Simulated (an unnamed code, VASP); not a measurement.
# NaHF2 in VASP and in the unnamed code

INCAR

```
ALGO = Normal
EDIFF = 1E-6
ENCUT = 1130
GGA = PS
GGA_COMPAT = F
ISIF = 2
ISMEAR = 0
LASPH = T
LCHARG = F
LREAL = F
LWAVE = F
NBANDS = 20
NELM = 120
PREC = Accurate
SIGMA = 0.02
```

Contents of KPOINTS:

```
k-points
0
Gamma
  9 9 9
```

POSCAR

```
NaHF2
1.0
    1.7370000000      1.0028574176      4.5833333333
   -1.7370000000      1.0028574176      4.5833333333
    0.0000000000     -2.0057148352      4.5833333333
Na H F
1 1 2
Direct
    0.0000000000      0.0000000000      0.0000000000
    0.5000000000      0.5000000000      0.5000000000
    0.4176000000      0.4176000000      0.4176000000
    0.5824000000      0.5824000000      0.5824000000
```

Input for the unnamed code:

```yaml
crystal:
  lattice:
    - [1.737, 1.0028574176, 4.5833333333]
    - [-1.737, 1.0028574176, 4.5833333333]
    - [0.0, -2.0057148352, 4.5833333333]
  atoms:
    - { symbol: Na, position: [0.0, 0.0, 0.0] }
    - { symbol: H, position: [0.5, 0.5, 0.5] }
    - { symbol: F, position: [0.4176, 0.4176, 0.4176] }
    - { symbol: F, position: [0.5824, 0.5824, 0.5824] }
basis:
  ecutwfc: 420
kpoints:
  mp_grid: { grid: [9, 9, 9] }
hamiltonian:
  xc: pbesol
scf:
  occupations: { method: gaussian, width: 0.02 }
output:
  forces: true
  stress: true
  eigenvalues: true
  populations: true
  write_density: true
  write_potential: true
  elf: true
  volumetric_format: npy
```

Alike in both runs: task single point; functional PBEsol; k mesh 9 × 9 × 9; occupations gaussian, width 0.02 eV; no spin polarisation.

|  | VASP | unnamed code |
| --- | --- | --- |
| version | VASP 6.6.1 | unnamed code |
| potentials or method | VASP PAW PBE potentials, release 64 (Na_sv, H, F) | scalar-relativistic, plane waves, PAW |
| plane-wave cutoff (eV) | 1130 | 420 |
| valence electrons in the cell | 24 | 24 |

|  | VASP | unnamed code | unnamed code less VASP |
| --- | --- | --- | --- |
| gap on the k mesh at the Fermi level (eV) | 6.90 | 6.92 | +0.016 |
| least direct gap on the mesh (eV) | 7.06 | 7.07 | +0.007 |
| pressure (GPa) | 0.5 | 0.5 | +0.02 |
| traceless stress, the component that is largest in VASP (GPa) | 1.48 | 1.17 | -0.316 |
| rms of the force components (eV/Å) | 0.133 | 0.114 | -0.0186 |

VASP's potentials were made for PBE, not for PBEsol. Atom by atom the forces differ by 0.019 eV/Å (rms over components).

Run times:

|  | VASP | unnamed code |
| --- | --- | --- |
| wall time | not given | 3.3 s |
| run on | 1 core | 1 thread |
| processor | AMD EPYC 7R13 (Zen 3) | Arm Neoverse V2 |
| launch command | `mpirun -np 1 vasp_std > vasp.out` | `dft run input.yaml --threads 1 --pin off --max-ram 2560MiB --backend cpu --events-out ev --progress --plain --runs-dir out` |

Each time is that of a single run on a host shared with other jobs, which can slow it. A time includes anything else that the run computed. The unnamed code was a development build. These times show the scale of the cost.
